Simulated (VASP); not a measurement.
Set up this calculation in VASP 6.6.1, as the native input.

* Task: relaxation of cell and atoms
* Functional: PBE
* Potentials or basis: VASP PAW PBE potentials, release 64 (Si, C)
* Cutoff: 600 eV
* k mesh: 6 × 6 × 6
* Occupations: gaussian, width 0.01 eV
* Spin: no spin polarisation
* Dipole correction: no
* Further INCAR settings: ALGO = Normal; EDIFF = 1e-07; IBRION = 2; EDIFFG = -0.001; NSW = 80; ISIF = 3

The structure of SiC3 lies in POSCAR:

```
SiC3
1.0
    2.8158357301      1.6257235168      3.3279791258
   -2.8158357301      1.6257235168      3.3279791258
    0.0000000000     -3.2514470335      3.3279791258
Si C
2 6
Direct
    0.6230388063      0.6230388063      0.6230388063
    0.3769611937      0.3769611937      0.3769611937
    0.7091980701      0.1459817851      0.1459817851
    0.8540182149      0.2908019299      0.8540182149
    0.1459817851      0.7091980701      0.1459817851
    0.2908019299      0.8540182149      0.8540182149
    0.1459817851      0.1459817851      0.7091980701
    0.8540182149      0.8540182149      0.2908019299
```

These files were run (other wordings do the same):

INCAR

```
SYSTEM = SiC3
PREC = Accurate
ENCUT = 600
EDIFF = 1E-7
ISMEAR = 0
SIGMA = 0.01
LREAL = .False.
LASPH = .True.
NELM = 60
ALGO = Normal
ISIF = 3
LWAVE = .False.
LCHARG = .False.
GGA = PE
IBRION = 2
NSW = 80
EDIFFG = -0.001
```

KPOINTS

```
regular mesh
0
Gamma
  6 6 6
  0 0 0
```

Potentials or basis: VASP PAW PBE potentials, release 64 (Si, C).

The run is started by

```console
$ cat potpaw_PBE.64/Si/POTCAR potpaw_PBE.64/C/POTCAR > POTCAR
$ mpirun -np 1 vasp_std > vasp.out
```

Results of the run:

* Relaxed volume: 11.40 Å³/atom
* Relaxed cell: a = 4.647 Å, b = 4.647 Å, c = 4.647 Å, α = 74.58°, β = 74.58°, γ = 74.58°
* Space group after relaxing (to 0.1 Å): R-3m (No. 166)
* Energy gained by relaxing: 0.0 meV/atom
* Ionic steps: 14
* Pressure after relaxing: 0.0 GPa
* Band gap on the k mesh: 0.88 eV (least direct gap 1.74 eV)

It took 9.1 min on 1 thread of Intel(R) Xeon(R) 6975P-C (Granite Rapids), on a shared host, peak memory 0.27 GiB.
